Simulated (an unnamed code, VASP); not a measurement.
## ScAl3N4 in VASP and in the unnamed code

```
Sc Al N
1.0
    -3.15031    0.00000    0.00000
     0.00000    5.50531   -0.00362
     1.57515   -2.74944   -5.06674
Sc Al N
1 3 4
Direct
  0.00279 0.33323 0.00558
  0.49983 0.83611 0.99965
  0.75296 0.41718 0.50592
  0.24512 0.91480 0.49023
  0.80003 0.13069 0.60007
  0.30788 0.64496 0.61575
  0.56905 0.21598 0.13811
  0.05834 0.74303 0.11668
```

Change from the starting cell: strained cell.

Alike in both runs: functional LDA; k mesh 8 × 6 × 8; occupations gaussian, width 0.02 eV; no spin polarisation.

The unnamed code relaxed the structure, and its values are those at the end. VASP's run is a single point on that final structure, the one shown.

|  | VASP | unnamed code |
| --- | --- | --- |
| version | VASP 6.6.1 | unnamed code |
| potentials or method | VASP PAW LDA potentials, release 64 (Sc_sv, Al, N) | scalar-relativistic, plane waves, PAW |
| plane-wave cutoff (eV) | 600 | 420 |
| valence electrons in the cell | 40 | 40 |

The unnamed code gave:

| Item | Value |
| --- | --- |
| gap on the k mesh at the Fermi level (eV) | 3.96 |
| least direct gap on the mesh (eV) | 4.04 |
| pressure (GPa) | 1.4 |
| rms of the force components (eV/Å) | 0.000 |

Question: Which values does VASP return?

Answer: gap on the k mesh at the Fermi level (eV): 3.97; least direct gap on the mesh (eV): 4.03; pressure (GPa): 2.2; rms of the force components (eV/Å): 0.023.

The unnamed code warns that its potentials were made for another functional, while VASP's fit it. LDA's correlation is that of Perdew and Zunger in VASP and of Perdew and Wang (1992) in the unnamed code. The unnamed code's warnings: stress scf threshold loose.

Cost of the runs:

- unnamed code: 17 s of wall time on 8 threads of an Arm Neoverse V2, started by `dft run input.yaml --threads 8 --pin off --max-ram 20480MiB --backend cpu --events-out ev --progress --plain --runs-dir out`.

Each run was timed once on a host shared with other jobs, which can slow it. The unnamed code's time covers its whole relaxation, of 5 steps. The unnamed code was a development build.
